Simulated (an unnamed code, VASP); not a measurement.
**Two plane-wave programs on LuP**

POSCAR

```
LuP
1.0
    0.0000000000      3.0377486309      3.0377486309
    3.0377486309      0.0000000000      3.0377486309
    3.0377486309      3.0377486309      0.0000000000
Lu P
1 1
Direct
    0.0000000000      0.0000000000      0.0000000000
    0.2500000000      0.2500000000      0.2500000000
```

Contents of INCAR.step1:

```
SYSTEM = LuP
ALGO = Normal ; EDIFF = 1E-5
ENCUT = 660 ; GGA = PE
GGA_COMPAT = .FALSE. ; ISMEAR = 0
LASPH = .TRUE. ; LCHARG = .FALSE.
LREAL = .FALSE. ; LWAVE = .TRUE.
NBANDS = 22 ; NELM = 120
PREC = Accurate ; SIGMA = 0.01
```

INCAR.step2

```
SYSTEM = LuP
ALGO = Normal ; EDIFF = 1E-6
ENCUT = 660 ; GGA_COMPAT = .FALSE.
ISIF = 2 ; ISMEAR = 0
ISTART = 1 ; LASPH = .TRUE.
LCHARG = .TRUE. ; LELF = .TRUE.
LMIXTAU = .TRUE. ; LREAL = .FALSE.
LVHAR = .TRUE. ; LWAVE = .FALSE.
METAGGA = R2SCAN ; NBANDS = 22
NELM = 120 ; PREC = Accurate
SIGMA = 0.01
```

KPOINTS

```
k-points
0
G
  6 6 6
  0 0 0
```

Input for the unnamed code:

```yaml
crystal:
  lattice:
    - [0.0, 3.0377486309, 3.0377486309]
    - [3.0377486309, 0.0, 3.0377486309]
    - [3.0377486309, 3.0377486309, 0.0]
  atoms:
    - { symbol: Lu, position: [0.0, 0.0, 0.0] }
    - { symbol: P, position: [0.25, 0.25, 0.25] }
kpoints:
  mp_grid: { grid: [6, 6, 6] }
hamiltonian:
  xc: r2scan
scf:
  occupations: { method: fixed }
  n_extra_bands: 4
output:
  forces: true
  stress: true
  eigenvalues: true
```

Alike in both runs: task single point; functional r2SCAN; k mesh 6 × 6 × 6; no spin polarisation.

|  | VASP | unnamed code |
| --- | --- | --- |
| version | VASP 6.6.1 | unnamed code |
| potentials or method | VASP PAW PBE potentials, release 64 (Lu, P) | plane waves, PAW |
| plane-wave cutoff (eV) | 660 | 500 |
| occupations | gaussian, width 0.01 eV | fixed |
| valence electrons in the cell | 30 | 30 |

|  | VASP | unnamed code | unnamed code less VASP |
| --- | --- | --- | --- |
| gap on the k mesh at the Fermi level (eV) | 1.94 | 1.94 | +0.001 |
| pressure (GPa) | 2.4 | 2.0 | -0.34 |

VASP's potentials were made for PBE, not for r2SCAN.

Neither program's run includes spin-orbit coupling.

How long it took:

|  | unnamed code | VASP |
| --- | --- | --- |
| wall time | 3 s | not given |
| run on | 2 threads | 1 core |
| processor | Arm Neoverse V1 | Intel Xeon 8481C |
| launch command | `dft run input.yaml --threads 2 --pin off --max-ram 2764MiB --backend cpu --events-out ev --progress --plain --runs-dir out` | `mpirun -np 1 vasp_std > vasp.out` |

Each run was timed once on a shared host, so it is rough. A run may also have computed things that aren't shown. The unnamed code was a development build.
